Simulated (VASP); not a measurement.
# Bi2Se3: single point with r2SCAN

Bi2Se3:

```
CELL_PARAMETERS angstrom
2.02976 1.17188 9.55923
-2.02976 1.17188 9.55923
0.00000 -2.34376 9.55923
ATOMIC_POSITIONS crystal
Bi 0.40067 0.40067 0.40067
Bi 0.59933 0.59933 0.59933
Se 0.21082 0.21082 0.21082
Se 0.78918 0.78918 0.78918
Se 0.00000 0.00000 0.00000
```

This cell differs from its parent crystal: strain -2.0%.

```json
{
  "Program": "VASP 6.6.1",
  "Task": "single point",
  "Functional": "r2SCAN",
  "Potentials or basis": "VASP PAW PBE potentials, release 64 (Bi_d, Se)",
  "Cutoff": "550 eV",
  "k mesh": "8 × 8 × 8",
  "Occupations": "gaussian, width 0.01 eV",
  "Spin": "no spin polarisation"
}
```

* Pressure: 3.9 GPa
* Largest force: 0.023 eV/Å
* Band gap on the k mesh: 0.50 eV

Forces on the atoms (eV/Å):
```
Bi   0.000  0.000  0.023
Bi   0.000  0.000 -0.023
Se   0.000  0.000  0.022
Se   0.000  0.000 -0.022
Se   0.000  0.000  0.000
```

Stress tensor (GPa, compression positive):
```
4.20 0.00 0.00
0.00 4.20 0.00
0.00 0.00 3.18
```

Levels at points of the mesh, in eV from the valence-band top:
```csv
k point,band 22,band 23,band 24,band 25,band 26,band 27
"(0.00, 0.00, 0.00)",-1.48,-1.48,0.00,0.50,1.46,1.46
"(0.50, 0.00, 0.00)",-2.64,-1.57,-0.72,0.95,1.89,3.10
"(0.50, 0.50, 0.00)",-2.18,-2.02,-1.32,1.29,1.99,2.61
"(0.50, 0.50, 0.50)",-1.68,-1.53,-0.56,0.89,1.78,1.78
```

It took 30 min on 8 MPI ranks on Intel(R) Xeon(R) Platinum 8375C CPU @ 2.90GHz (Ice Lake) (shared host), peak memory 1.3 GiB a rank.

Caveat: the cell differs from its parent crystal (strain -2.0%); the cell stands under pressure; the PAW data sets were made with another functional, which shifts forces and pressure a little; spin-orbit coupling is left out, which moves the levels of the heavy elements. A k mesh can miss the band edges.
